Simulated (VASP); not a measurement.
**Te: single point with PBEsol**

Crystal: Te.

```xyz
2
Lattice="0.0000 2.9096 2.9096 2.9096 0.0000 2.9096 2.9096 2.9096 0.0000" Properties=species:S:1:pos:R:3 pbc="T T T"
Te    0.0000    0.0000    0.0000
Te    1.4548    1.4548    1.4548
```

This isn't the form of Te at room conditions, which is trigonal, of chains.

- Program: VASP 6.6.1
- Task: single point
- Functional: PBEsol
- Potentials or basis: VASP PAW PBE potentials, release 64 (Te)
- Cutoff: 520 eV
- k mesh: 13 × 13 × 13
- Occupations: fermi-dirac, width 0.05 eV
- Spin: no spin polarisation

```json
{"Pressure": "61.1 GPa", "Band gap on the k mesh": "zero (bands 6 and 7 overlap by 3.19 eV)"}
```

Levels at points of the mesh, in eV from the Fermi level:
```
           k point  band 2  band 3  band 4  band 5  band 6  band 7  band 8  band 9  band 10  band 11
(0.00, 0.00, 0.00)   -5.63   -4.82   -4.82   -4.82   -1.61   -1.61   -1.61    3.00     5.63     5.63
```

Wall time 24 s on 1 thread of AMD EPYC 9R45 96-Core Processor (Zen 5), on a shared host, peak memory 0.17 GiB.

Caveat: the cell stands under pressure; the PAW data sets were made with another functional, which shifts forces and pressure a little; spin-orbit coupling is left out, which moves the levels of the heavy elements.
